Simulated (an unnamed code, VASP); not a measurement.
# Li2Se in VASP and in the unnamed code

```
Se Li
1.0
     0.00000    3.06139    3.06139
     3.06139    0.00000    3.06139
     3.06139    3.06139    0.00000
Se Li
1 2
Direct
  0.00000 0.00000 0.00000
  0.75000 0.75000 0.75000
  0.25000 0.25000 0.25000
```

Change from the starting cell: volume scaled by 1.06.

Alike in both runs: task single point; functional PBE; k mesh 8 × 8 × 8; occupations fermi-dirac, width 0.05 eV; no spin polarisation.

|  | VASP | unnamed code |
| --- | --- | --- |
| version | VASP 6.6.1 | unnamed code |
| potentials or method | VASP PAW PBE potentials, release 64 (Se, Li_sv), cutoff 750 eV | all-electron LAPW, scalar-relativistic |

|  | VASP | unnamed code | unnamed code less VASP |
| --- | --- | --- | --- |
| gap on the k mesh at the Fermi level (eV) | 3.02 | 3.02 | +0.004 |
| least direct gap on the mesh (eV) | 3.15 | 3.14 | -0.004 |
| pressure (GPa) | -1.8 | -1.7 | +0.07 |

The unnamed code ran all-electron here, and VASP with PAW potentials.

How long it took:

- unnamed code: 2.7 s of wall time on 2 threads of an Arm Neoverse V1, started by `dft run input.yaml --threads 2 --pin off --max-ram 6144MiB --backend cpu --events-out ev --progress --plain --runs-dir out`.

Each run was timed once on a shared host, so it is rough. A time includes anything else that the run computed. The unnamed code was a development build. These times show the scale of the cost.
